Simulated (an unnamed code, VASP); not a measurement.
## One calculation of WC, two programs

```xyz
2
Lattice="0.0000 2.2705 2.1727 2.1727 0.0000 2.1727 2.1727 2.2705 0.0000" Properties=species:S:1:pos:R:3 pbc="T T T"
W     0.0000    0.0000    0.0000
C     2.1727    2.2705    2.1727
```

Change from the starting cell: strain +0.0450 x Voigt [0, 1, 0, 0, 0, 0], atoms carried along.

Alike in both runs: task single point; functional PBEsol; k mesh 24 × 24 × 24; occupations gaussian, width 0.15 eV; no spin polarisation.

```csv
,VASP,unnamed code
version,VASP 6.6.1,unnamed code
potentials or method,"VASP PAW PBE potentials, release 64 (W_sv, C)","scalar-relativistic, plane waves, PAW"
plane-wave cutoff (eV),520,420
valence electrons in the cell,18,18
```

VASP gave:

```
gap on the k mesh at the Fermi level (eV)                     : none
pressure (GPa)                                                : -13.2
traceless stress, the component that is largest in VASP (GPa) : -13.19
```

Task: Which values does the unnamed code return?

Result: gap on the k mesh at the Fermi level (eV): none; pressure (GPa): -14.2; traceless stress, the component that is largest in VASP (GPa): -13.09.

VASP's potentials were made for PBE, not for PBEsol. A gap of «none» marks a metal or a gap that the smearing closes.

Spin-orbit coupling is off throughout.

How long it took:

|  | VASP | unnamed code |
| --- | --- | --- |
| wall time | not given | 22 s |
| run on | 1 core | 1 thread |
| processor | Intel Xeon 6975P-C (Granite Rapids) | Arm Neoverse V1 |
| launch command | `mpirun -np 1 vasp_std > vasp.out` | `dft run input.yaml --threads 1 --pin off --max-ram 2560MiB --backend cpu --events-out ev --progress --plain --runs-dir out` |

Each run was timed once on a shared host, so it is rough. A time includes anything else that the run computed. The unnamed code was a development build. These times show the scale of the cost.
